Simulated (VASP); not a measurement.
# BN (P6_3/mmc) in VASP: notebook

Runs on BN. Level: PBE+D3(BJ). Tasks: single point.

Everything below comes from runs of VASP 6.6.1. Logs are shortened: lines on timing, memory, paths and dates and some standing lists are left out, and cuts for length are marked.

**1. The cell of the first run**

Symmetry: P6_3/mmc, No. 194, hexagonal system. The conventional cell has a = 2.475 Å, b = 2.475 Å, c = 5.342 Å, α = 90.00°, β = 90.00°, γ = 120.00°. Within 1.9 Å of B (site symmetry -6m2) lie 3 N at 1.43 Å. N (site symmetry -6m2) has 3 B at 1.43 Å within 1.9 Å.

**2. Single point, PBE+D3(BJ)**

The input, INCAR:

```
PREC = Accurate
ENCUT = 600
EDIFF = 1E-6
ISMEAR = 0
SIGMA = 0.02
LREAL = False
LASPH = True
NELM = 120
ALGO = Normal
ISIF = 2
LWAVE = False
LCHARG = False
GGA = PE
IVDW = 12
NBANDS = 16
GGA_COMPAT = False
```

The input, KPOINTS:

```
Automatic mesh
0
Gamma
  18 18 6
```

The input, POSCAR:

```
BN
1.0
    2.4749463746      0.0000000000      0.0000000000
   -1.2374731873      2.1433664334      0.0000000000
    0.0000000000      0.0000000000      5.3420683878
B N
2 2
Direct
    0.3333333333      0.6666666667      0.2500000000
    0.6666666667      0.3333333333      0.7500000000
    0.3333333333      0.6666666667      0.7500000000
    0.6666666667      0.3333333333      0.2500000000
```

Potentials or basis: VASP PAW PBE potentials, release 64 (B, N).

Started as:

```bash
$ cat potpaw_PBE.64/B/POTCAR potpaw_PBE.64/N/POTCAR > POTCAR
$ mpirun -np 1 vasp_std > vasp.out
```

OUTCAR:

```text
PREC = Accurate
   ENCUT = 600
   EDIFF = 1E-6
   ISMEAR = 0
   LREAL = False
   LASPH = True
   NELM = 120
   ISIF = 2
   GGA = PE
   IVDW = 12
 IVDW          = 12

 ion  position               nearest neighbor table
   1  0.333  0.667  0.250-   4 1.43   4 1.43   4 1.43
   2  0.667  0.333  0.750-   3 1.43   3 1.43   3 1.43
   3  0.333  0.667  0.750-   2 1.43   2 1.43   2 1.43
   4  0.667  0.333  0.250-   1 1.43   1 1.43   1 1.43

  LATTYP: Found a hexagonal cell.
 ALAT       =     2.4749463746
 C/A-ratio  =     2.1584582368

  Lattice vectors:

 A1 = (   2.4749463746,   0.0000000000,   0.0000000000)
 A2 = (  -1.2374731873,   2.1433664334,   0.0000000000)
 A3 = (   0.0000000000,   0.0000000000,   5.3420683878)

Analysis of symmetry for initial positions (statically):
=====================================================================
 Subroutine PRICEL returns:
 Original cell was already a primitive cell.

 Routine SETGRP: Setting up the symmetry group for a
 hexagonal supercell.

 Subroutine GETGRP returns: Found 24 space group operations
 (whereof 12 operations were pure point group operations)
 out of a pool of 24 trial point group operations.

The static configuration has the point symmetry D_3d.
 The point group associated with its full space group is D_6h.

Analysis of symmetry for dynamics (positions and initial velocities):
=====================================================================
 Subroutine PRICEL returns:
 Original cell was already a primitive cell.

 Routine SETGRP: Setting up the symmetry group for a
 hexagonal supercell.

 Subroutine GETGRP returns: Found 24 space group operations
 (whereof 12 operations were pure point group operations)
 out of a pool of 24 trial point group operations.

The dynamic configuration has the point symmetry D_3d.
 The point group associated with its full space group is D_6h.

 Subroutine INISYM returns: Found 24 space group operations
 (whereof 12 operations are pure point group operations),
 and found     1 'primitive' translations

----------------------------------------------------------------------------------------

                                     Primitive cell

  volume of cell :      28.3382

  direct lattice vectors                    reciprocal lattice vectors
     2.474946375  0.000000000  0.000000000     0.404049159  0.233277890  0.000000000
    -1.237473187  2.143366433  0.000000000     0.000000000  0.466555781  0.000000000
     0.000000000  0.000000000  5.342068388     0.000000000  0.000000000  0.187193410

  length of vectors
     2.474946375  2.474946375  5.342068388     0.466555781  0.466555781  0.187193410

  position of ions in fractional coordinates (direct lattice)
     0.333333333  0.666666667  0.250000000
     0.666666667  0.333333333  0.750000000
     0.333333333  0.666666667  0.750000000
     0.666666667  0.333333333  0.250000000

  ion indices of the primitive-cell ions
   primitive index   ion index
                 1           1
                 2           2
                 3           3
                 4           4

----------------------------------------------------------------------------------------

 KPOINTS: Automatic mesh

Automatic generation of k-mesh.
 Grid dimensions read from file:
 generate k-points for:   18   18    6

 Generating k-lattice:

  Cartesian coordinates                     Fractional coordinates (reciprocal lattice)
     0.022447175  0.012959883  0.000000000     0.055555556  0.000000000  0.000000000
     0.000000000  0.025919766  0.000000000     0.000000000  0.055555556  0.000000000
     0.000000000  0.000000000  0.031198902     0.000000000  0.000000000  0.166666667

  Length of vectors
     0.025919766  0.025919766  0.031198902

  Shift w.r.t. Gamma in fractional coordinates (k-lattice)
     0.000000000  0.000000000  0.000000000

 Subroutine IBZKPT returns following result:
 ===========================================

 Found    148 irreducible k-points:

 Following reciprocal coordinates:
            Coordinates               Weight
  0.000000  0.000000  0.000000      1.000000
  0.055556  0.000000  0.000000      6.000000
  0.111111  0.000000  0.000000      6.000000
  0.166667 -0.000000  0.000000      6.000000
  0.222222  0.000000  0.000000      6.000000
  0.277778  0.000000  0.000000      6.000000
[... 16 lines left out ...]
  0.333333  0.111111  0.000000     12.000000
  0.388889  0.111111  0.000000     12.000000
 [... further k-points ...]
   k-points           NKPTS =    148   k-points in BZ     NKDIM =    148   number of bands    NBANDS=     16
   number of dos      NEDOS =    301   number of ions     NIONS =      4
   total plane-waves  NPLWV =  19200
   dimension x,y,z NGX =    20 NGY =   20 NGZ =   48
   dimension x,y,z NGXF=    40 NGYF=   40 NGZF=   96
   ions per type =               2   2
   NGX,Y,Z   is equivalent  to a cutoff of  13.43, 13.43, 14.94 a.u.
   NGXF,Y,Z  is equivalent  to a cutoff of  26.87, 26.87, 29.88 a.u.
 SYSTEM =  unknown system
   PREC   = accura    normal or accurate (medium, high low for compatibility)
   ISTART =      0    job   : 0-new  1-cont  2-samecut
   ICHARG =      2    charge: 1-file 2-atom 10-const
   ISPIN  =      1    spin polarized calculation?
   LNONCOLLINEAR =      F non collinear calculations
   LSORBIT =      F    spin-orbit coupling
   LASPH  =      T    aspherical Exc in radial PAW
   ENCUT  =  600.0 eV  44.10 Ry    6.64 a.u.   4.94  4.94 10.67*2*pi/ulx,y,z
   NELM   =    120;   NELMIN=  2; NELMDL= -5     # of ELM steps
   EDIFF  = 0.1E-05   stopping-criterion for ELM
   LREAL  =      F    real-space projection
   EDIFFG = 0.1E-04   stopping-criterion for IOM
   NSW    =      0    number of steps for IOM
   IBRION =     -1    ionic relax: 0-MD 1-quasi-New 2-CG
   NFREE  =      0    steps in history (QN), initial steepest desc. (CG)
   ISIF   =      2    stress and relaxation
   ISYM   =      2    0-nonsym 1-usesym 2-fastsym
   POTIM  = 0.5000    time-step for ionic-motion
   TEBEG  =    0.0;   TEEND  =   0.0 temperature during run
   PSTRESS=    0.0 pullay stress
   NELECT =      16.0000    total number of electrons
   NUPDOWN=      -1.0000    fix difference up-down
   EMIN   =  10.00;   EMAX   =-10.00  energy-range for DOS
   EFERMI =   0.00;   METHOD = LEGACY
   ISMEAR =     0;   SIGMA  =   0.02  broadening in eV -4-tet -1-fermi 0-gaus
   EFERMI_NEDOS =   21; number of points for ismear=-14 and -15
   IALGO  =     38    algorithm
   IMIX   =      4    mixing-type and parameters
     AMIX     =   0.40;   BMIX     =  1.00
     AMIX_MAG =   1.60;   BMIX_MAG =  1.00
  volume/ion in A,a.u.               =       7.08        47.81
  Fermi-wavevector in a.u.,A,eV,Ry     =   1.353082  2.556955 24.909984  1.830832
  Thomas-Fermi vector in A             =   2.480367
   LORBIT       =      0    0 simple, 1 ext, 2 COOP (PROOUT), +10 PAW based schemes
   GGA     = PE    functional components
   LHFCALC =     F    Hartree Fock is set to
   AEXX    =    0.0000 exact exchange contribution
   IVDW    =    12    specifies the selected vdW correction
   LEPSILON=     F    determine dielectric tensor
   LRPA    =     F    only Hartree local field effects (RPA)
 non-spin polarized calculation
 Gauss-broadening in eV      SIGMA  =   0.02
  energy-cutoff  :      600.00
  volume of cell :       28.34
 maximum number of plane-waves:       966
 NGX is ok and might be reduce to    20

 number of electron      15.9999997 magnetization

 Free energy of the ion-electron system (eV)
  ---------------------------------------------------
  ext. energy  EPLUGINS =         0.00000000
  ---------------------------------------------------
  free energy    TOTEN  =       -34.66094398 eV

  energy without entropy =      -34.66094398  energy(sigma->0) =      -34.66094398

 E-fermi :   4.8626     XC(G=0): -11.5757

 val. band max:        4.7348249777   @ k =   0.2778   0.2222   0.0000
 cond. band min:       8.6977232631   @ k =   0.5000   0.0000   0.3333
 fundamental gap:      3.9628982854
 Fermi energy:         4.8625590363

 k-point     1 :       0.0000    0.0000    0.0000
  band No.  band energies     occupation
      1     -14.0821      2.00000
      2     -12.8210      2.00000
      3      -3.2582      2.00000
      4       2.0950      2.00000
      5       3.0545      2.00000
      6       3.0545      2.00000
[... 8 lines left out ...]
     15      17.6713      0.00000
     16      17.7625      0.00000

 k-point     2 :       0.0556    0.0000    0.0000
  band No.  band energies     occupation
      1     -14.0176      2.00000
      2     -12.7634      2.00000
      3      -3.1718      2.00000
      4       2.1641      2.00000
      5       2.7879      2.00000
      6       2.9254      2.00000
[... 8 lines left out ...]
     15      17.3890      0.00000
     16      17.9659      0.00000

 k-point     3 :       0.1111    0.0000    0.0000
  band No.  band energies     occupation
      1     -13.8251      2.00000
      2     -12.5922      2.00000
      3      -2.9135      2.00000
      4       2.0513      2.00000
      5       2.3489      2.00000
      6       2.3684      2.00000
[... 8 lines left out ...]
     15      17.6479      0.00000
     16      18.5110      0.00000

 k-point     4 :       0.1667   -0.0000    0.0000
  band No.  band energies     occupation
      1     -13.5085      2.00000
      2     -12.3124      2.00000
      3      -2.4871      2.00000
      4       0.9892      2.00000
      5       1.3386      2.00000
      6       2.0972      2.00000
[... 8 lines left out ...]
     15      18.8465      0.00000
     16      19.2568      0.00000

 k-point     5 :       0.2222    0.0000    0.0000
  band No.  band energies     occupation
      1     -13.0758      2.00000
      2     -11.9343      2.00000
      3      -1.8998      2.00000
      4      -0.2470      2.00000
      5       0.1619      2.00000
      6       1.5758      2.00000
[... 8 lines left out ...]
     15      20.0368      0.00000
     16      20.3480      0.00000

 k-point     6 :       0.2778    0.0000    0.0000
  band No.  band energies     occupation
      1     -12.5406      2.00000
      2     -11.4774      2.00000
      3      -1.5287      2.00000
      4      -1.1650      2.00000
      5      -1.0674      2.00000
      6       1.0816      2.00000
[... 8 lines left out ...]
     15      21.5999      0.00000
     16      22.0362      0.00000
[... 267 lines left out ...]
 k-point    21 :       0.2222    0.1111    0.0000
  band No.  band energies     occupation
      1     -12.3652      2.00000
      2     -11.3273      2.00000
      3      -1.5548      2.00000
      4      -1.1915      2.00000
      5      -0.9217      2.00000
      6       0.4981      2.00000
[... 8 lines left out ...]
     15      20.7414      0.00000
     16      21.4436      0.00000

 k-point    22 :       0.2778    0.1111    0.0000
  band No.  band energies     occupation
      1     -11.7629      2.00000
      2     -10.8398      2.00000
      3      -2.6909      2.00000
      4      -2.2681      2.00000
      5      -0.0718      2.00000
      6       0.0201      2.00000
[... 8 lines left out ...]
     15      19.9770      0.00000
     16      22.8042      0.00000

 k-point    23 :       0.3333    0.1111    0.0000
  band No.  band energies     occupation
      1     -11.1361      2.00000
      2     -10.3838      2.00000
      3      -3.6737      2.00000
      4      -3.2453      2.00000
      5      -0.3298      2.00000
      6       0.0700      2.00000
[... 8 lines left out ...]
     15      20.4325      0.00000
     16      24.1685      0.00000

 k-point    24 :       0.3889    0.1111    0.0000
  band No.  band energies     occupation
      1     -10.5834      2.00000
      2     -10.0777      2.00000
      3      -4.3452      2.00000
      4      -3.9864      2.00000
      5      -0.5427      2.00000
      6      -0.1293      2.00000
[... 8 lines left out ...]
     15      20.4550      0.00000
     16      25.3178      0.00000

 [... further k-points ...]

------------------------ aborting loop because EDIFF is reached ----------------------------------------

 Edisp (eV)   -0.74094

 E8    (eV) :    -0.2207

  FORCE on cell =-STRESS in cart. coord.  units (eV):
  Direction    XX          YY          ZZ          XY          YZ          ZX
  --------------------------------------------------------------------------------------
  -------------------------------------------------------------------------------------
  Total       3.33470     3.33470     3.26115     0.00000     0.00000    -0.00000
  in kB     188.53677   188.53677   184.37844     0.00000     0.00000    -0.00000
  external pressure =      187.15 kB  Pullay stress =        0.00 kB

 VOLUME and BASIS-vectors are now :
 -----------------------------------------------------------------------------
  energy-cutoff  :      600.00
  volume of cell :       28.34
      direct lattice vectors                 reciprocal lattice vectors
     2.474946375  0.000000000  0.000000000     0.404049159  0.233277890  0.000000000
    -1.237473187  2.143366433  0.000000000     0.000000000  0.466555781  0.000000000
     0.000000000  0.000000000  5.342068388     0.000000000  0.000000000  0.187193410

 POSITION                                       TOTAL-FORCE (eV/Angst)
 -----------------------------------------------------------------------------------
     -0.00000      1.42891      1.33552         0.000000     -0.000000      0.000000
      1.23747      0.71446      4.00655        -0.000000      0.000000      0.000000
     -0.00000      1.42891      4.00655        -0.000000      0.000000      0.000000
      1.23747      0.71446      1.33552         0.000000     -0.000000      0.000000
 -----------------------------------------------------------------------------------
    total drift:                               -0.000000      0.000000      0.000000

  FREE ENERGIE OF THE ION-ELECTRON SYSTEM (eV)
  ---------------------------------------------------
  free  energy   TOTEN  =       -35.4018800165 eV

  energy  without entropy=      -35.4018800165  energy(sigma->0) =      -35.40188002
```

Run time: 58 s. Hardware: 1 thread of Intel Xeon 8481C, shared host; peak memory 0.21 GiB.

What came out:

* Free energy: -35.4019 eV
* Pressure: 18.7 GPa
* Band gap on the k mesh: 3.96 eV (least direct gap 4.35 eV)
* Dispersion energy per atom: -0.185 eV

Stress tensor (GPa, compression positive):
```
18.85  0.00  0.00
 0.00 18.85  0.00
 0.00  0.00 18.44
```

Levels at points of the mesh, in eV from the valence-band top:
| k point | band 6 | band 7 | band 8 | band 9 | band 10 | band 11 |
| --- | --- | --- | --- | --- | --- | --- |
| (0.00, 0.00, 0.00) | -1.68 | -1.43 | -1.43 | 7.21 | 11.27 | 11.27 |
| (0.50, 0.00, 0.00) | -4.27 | -2.86 | -0.35 | 4.11 | 7.01 | 9.55 |
| (0.00, 0.00, 0.50) | -1.56 | -1.56 | -1.56 | 10.61 | 10.61 | 11.55 |
| (0.50, 0.00, 0.50) | -4.47 | -1.26 | -1.26 | 4.52 | 4.52 | 10.11 |

Caveat: the cell stands under pressure. A k mesh can miss the band edges.

**3. Single point, PBE+D3(BJ)**

This run uses another cell than the first one, of 6.81 Å³/atom.

The input, INCAR:

```
SYSTEM = BN
PREC = Accurate
ENCUT = 600
EDIFF = 1E-6
ISMEAR = 0
SIGMA = 0.02
LREAL = .False.
LASPH = .True.
NELM = 120
ALGO = Normal
ISIF = 2
LWAVE = .False.
LCHARG = .True.
GGA = PE
IVDW = 12
LELF = .True.
LVHAR = .True.
NBANDS = 16
GGA_COMPAT = .False.
```

The input, KPOINTS:

```
Automatic mesh
0
Gamma
  18 18 6
  0 0 0
```

The input, POSCAR:

```
BN
1.0
    2.4675181397      0.0000000000      0.0000000000
   -1.2337590699      2.1369333933      0.0000000000
    0.0000000000      0.0000000000      5.1681573280
B N
2 2
Direct
    0.3333333333      0.6666666667      0.2500000000
    0.6666666667      0.3333333333      0.7500000000
    0.3333333333      0.6666666667      0.7500000000
    0.6666666667      0.3333333333      0.2500000000
```

Potentials or basis: VASP PAW PBE potentials, release 64 (B, N).

Started as:

```bash
$ cat potpaw_PBE.64/B/POTCAR potpaw_PBE.64/N/POTCAR > POTCAR
$ mpirun -np 1 vasp_std > vasp.out
```

Wall time 74 s (1 thread of Intel Xeon 8481C, shared host); peak memory 0.2 GiB.

It converged, with:

* Free energy: -35.2534 eV
* Pressure: 25.0 GPa
* Band gap on the k mesh: 3.90 eV (least direct gap 4.44 eV)
* Dispersion energy per atom: -0.193 eV

Stress tensor (GPa, compression positive):
```
25.12  0.00  0.00
 0.00 25.12  0.00
 0.00  0.00 24.69
```

Levels at points of the mesh, in eV from the valence-band top:
| k point | band 5 | band 6 | band 7 | band 8 | band 9 | band 10 | band 11 | band 12 |
| --- | --- | --- | --- | --- | --- | --- | --- | --- |
| (0.00, 0.00, 0.00) | -1.79 | -1.79 | -1.47 | -1.47 | 7.67 | 11.19 | 11.19 | 11.90 |
| (0.50, 0.00, 0.00) | -4.81 | -4.32 | -3.20 | -0.45 | 4.21 | 7.33 | 9.42 | 10.27 |
| (0.00, 0.00, 0.50) | -1.63 | -1.63 | -1.63 | -1.63 | 11.14 | 11.14 | 11.52 | 11.52 |
| (0.50, 0.00, 0.50) | -4.57 | -4.57 | -1.34 | -1.34 | 4.49 | 4.49 | 10.12 | 10.12 |

Caveat: the cell stands under pressure.

**4. Single point, PBE+D3(BJ)**

This run uses another cell than the first one, of 9.00 Å³/atom.

Edit INCAR of step 3 so:

```diff
@@ -12,7 +12,5 @@
 LWAVE = .False.
-LCHARG = .True.
+LCHARG = .False.
 GGA = PE
 IVDW = 12
-LELF = .True.
-LVHAR = .True.
 NBANDS = 16
```

The input, KPOINTS:

```
regular mesh
0
Gamma
  18 18 6
  0 0 0
```

The input, POSCAR:

```
BN
1.0
    2.5063075344      0.0000000000      0.0000000000
   -1.2531537672      2.1705259945      0.0000000000
    0.0000000000      0.0000000000      6.6154659511
B N
2 2
Direct
    0.3333333333      0.6666666667      0.2500000000
    0.6666666667      0.3333333333      0.7500000000
    0.3333333333      0.6666666667      0.7500000000
    0.6666666667      0.3333333333      0.2500000000
```

Started as:

```bash
$ cat potpaw_PBE.64/B/POTCAR potpaw_PBE.64/N/POTCAR > POTCAR
$ mpirun -np 1 vasp_std > vasp.out
```

It took 2.2 min on 1 thread of Intel Xeon 8481C, shared host; peak memory 0.23 GiB.

The run converged. Its results:

- Free energy: -35.7242 eV
- Pressure: -0.1 GPa
- Band gap on the k mesh: 4.23 eV (least direct gap 4.64 eV)
- Dispersion energy per atom: -0.142 eV

Stress tensor (GPa, compression positive):
```
 0.03  0.00  0.00
 0.00  0.03  0.00
 0.00  0.00 -0.24
```

Levels at points of the mesh, in eV from the valence-band top:
| k point | band 4 | band 5 | band 6 | band 7 | band 8 | band 9 | band 10 | band 11 | band 12 | band 13 |
| --- | --- | --- | --- | --- | --- | --- | --- | --- | --- | --- |
| (0.00, 0.00, 0.00) | -4.09 | -1.37 | -1.37 | -1.34 | -1.34 | 5.24 | 10.31 | 11.48 | 11.48 | 11.61 |
| (0.50, 0.00, 0.00) | -8.87 | -4.18 | -4.11 | -1.49 | -0.46 | 4.23 | 5.62 | 9.47 | 9.89 | 12.69 |
| (0.00, 0.00, 0.50) | -5.30 | -1.36 | -1.36 | -1.36 | -1.36 | 7.63 | 7.63 | 11.55 | 11.55 | 11.55 |
| (0.50, 0.00, 0.50) | -8.91 | -4.15 | -4.15 | -0.95 | -0.95 | 4.69 | 4.69 | 9.85 | 9.85 | 13.56 |

A k mesh can miss the band edges.

**5. The runs side by side**

```csv
cell,gap on the mesh (eV),pressure (GPa)
"a = 2.475, b = 2.475, c = 5.342 Å, angles 90.0, 90.0, 120.0°, 4 atoms",3.96,18.7
"a = 2.468, b = 2.468, c = 5.168 Å, angles 90.0, 90.0, 120.0°, 4 atoms",3.90,25.0
"a = 2.506, b = 2.506, c = 6.615 Å, angles 90.0, 90.0, 120.0°, 4 atoms",4.23,-0.1
```

Alike in all rows: task single point; level PBE+D3(BJ); potentials or basis VASP PAW PBE potentials, release 64 (B, N); no spin polarisation; k mesh 18 × 18 × 6; cutoff (eV) 600; smearing gaussian 0.02 eV.

Caveats: the cell stands under pressure (at least some runs).

Absolute energies hang on the potentials; compare differences alone.
